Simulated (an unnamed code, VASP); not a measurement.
## SiC: VASP beside the unnamed code

POSCAR

```
SiC
1.0
    2.9234338163      0.0000000000      0.0000000000
   -1.4617169081      2.5317679512      0.0000000000
    0.0000000000      0.0000000000      4.7987321827
Si C
2 2
Direct
    0.3333333333      0.6666666667      0.4996982067
    0.6666666667      0.3333333333      0.9996982067
    0.3333333333      0.6666666667      0.8753017933
    0.6666666667      0.3333333333      0.3753017933
```

The input INCAR.step1:

```
SYSTEM = SiC
PREC     = Accurate       ! precision mode
ENCUT    = 520            ! plane-wave cutoff, eV
ISMEAR   = 0              ! smearing method
SIGMA    = 0.01           ! smearing width, eV
LREAL    = .FALSE.        ! projectors in reciprocal space
LASPH    = .TRUE.         ! aspherical terms in the spheres
NELM     = 60             ! most SCF steps
NBANDS   = 16             ! bands
GGA      = PE             ! functional
ALGO     = Normal         ! electronic algorithm
EDIFF    = 1E-4           ! SCF threshold, eV
LWAVE    = .TRUE.         ! write WAVECAR
LCHARG   = .FALSE.        ! write CHGCAR
```

Contents of INCAR.step2:

```
SYSTEM = SiC
PREC     = Accurate       ! precision mode
ENCUT    = 520            ! plane-wave cutoff, eV
EDIFF    = 1E-6           ! SCF threshold, eV
ISMEAR   = 0              ! smearing method
SIGMA    = 0.01           ! smearing width, eV
LREAL    = .FALSE.        ! projectors in reciprocal space
LASPH    = .TRUE.         ! aspherical terms in the spheres
NELM     = 60             ! most SCF steps
ALGO     = Normal         ! electronic algorithm
ISIF     = 2              ! what is computed and relaxed
LWAVE    = .FALSE.        ! write WAVECAR
LCHARG   = .FALSE.        ! write CHGCAR
METAGGA  = R2SCAN         ! meta-GGA
LMIXTAU  = .TRUE.       
NBANDS   = 16             ! bands
ISTART   = 1
```

The input KPOINTS:

```
Automatic mesh
0
G
  12 12 6
  0 0 0
```

Input for the unnamed code:

```yaml
crystal:
  lattice:
    - [2.9234338163, 0.0, 0.0]
    - [-1.4617169081, 2.5317679512, 0.0]
    - [0.0, 0.0, 4.7987321827]
  atoms:
    - { symbol: Si, position: [0.3333333333, 0.6666666667, 0.4996982067] }
    - { symbol: Si, position: [0.6666666667, 0.3333333333, 0.9996982067] }
    - { symbol: C, position: [0.3333333333, 0.6666666667, 0.8753017933] }
    - { symbol: C, position: [0.6666666667, 0.3333333333, 0.3753017933] }
kpoints:
  mp_grid: { grid: [12, 12, 6] }
  band_path:
    path:
      - [0.0, 0.0, 0.0]
      - [0.5, 0.0, 0.0]
      - [0.3333333333, 0.3333333333, 0.0]
      - [0.0, 0.0, 0.5]
      - [0.5, 0.0, 0.5]
      - [0.3333333333, 0.3333333333, 0.5]
    npoints: 1
hamiltonian:
  xc: r2scan
scf:
  occupations: { method: fixed }
  n_extra_bands: 5
output:
  forces: true
  stress: true
  eigenvalues: true
```

Change from the starting cell: hydrostatic strain -4.9%.

Alike in both runs: task single point; functional r2SCAN; k mesh 12 × 12 × 6; no spin polarisation.

```csv
,VASP,unnamed code
version,VASP 6.6.1,unnamed code
potentials or method,"VASP PAW PBE potentials, release 64 (Si, C)","plane waves, PAW"
plane-wave cutoff (eV),520,500
occupations,"gaussian, width 0.01 eV",fixed
valence electrons in the cell,16,16
```

VASP gave:

* gap on the k mesh at the Fermi level (eV): 2.41
* pressure (GPa): 45.9
* traceless stress, the component that is largest in VASP (GPa): -0.78

Problem. What did the unnamed code give for the same quantities?

Solution. gap on the k mesh at the Fermi level (eV): 2.40; pressure (GPa): 46.3; traceless stress, the component that is largest in VASP (GPa): -0.80.

VASP's potentials were made for PBE, not for r2SCAN. Both programs put the cell under a high pressure, so it lies far from rest at this level.

How long it took:

- unnamed code: 2.3 s of wall time on 4 threads of an Arm Neoverse V2, started by `dft run input.yaml --threads 4 --pin off --max-ram 5529MiB --backend cpu --events-out ev --progress --plain --runs-dir out`.

Each time is that of a single run on a host shared with other jobs, which can slow it. A run may also have computed things that aren't shown. The unnamed code was a development build. These times show the scale of the cost.
